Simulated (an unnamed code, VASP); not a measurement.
# One calculation of Pb, two programs

```
Pb
1.0
     3.56899    0.00000    0.00000
     0.00000    3.56899    0.00000
     0.00000    0.00000    3.56899
Pb
1
Direct
  0.00000 0.00000 0.00000
```

Alike in both runs: task single point; functional PBE; k mesh 6 × 6 × 6; occupations gaussian, width 0.1 eV; no spin polarisation.

```csv
,VASP,unnamed code
version,VASP 6.6.1,unnamed code
potentials or method,"VASP PAW PBE potentials, release 64 (Pb_d), cutoff 500 eV","scalar-relativistic, plane waves, PAW"
valence electrons in the cell,14,14
```

```csv
,VASP,unnamed code,unnamed code less VASP
gap on the k mesh at the Fermi level (eV),none,none,-
pressure (GPa),-4.9,-4.9,+0.04
```

A gap of «none» marks a metal or a gap that the smearing closes.

Spin-orbit coupling is off throughout.

Run times:

- unnamed code: 0.37 s of wall time on 2 threads of an Arm Neoverse V2, started by `dft run input.yaml --threads 2 --pin off --max-ram 5120MiB --backend cpu --events-out ev --progress --plain --runs-dir out`.

Each time is that of a single run on a shared host, so it is rough. A run may also have computed things that aren't shown. The unnamed code was a development build.
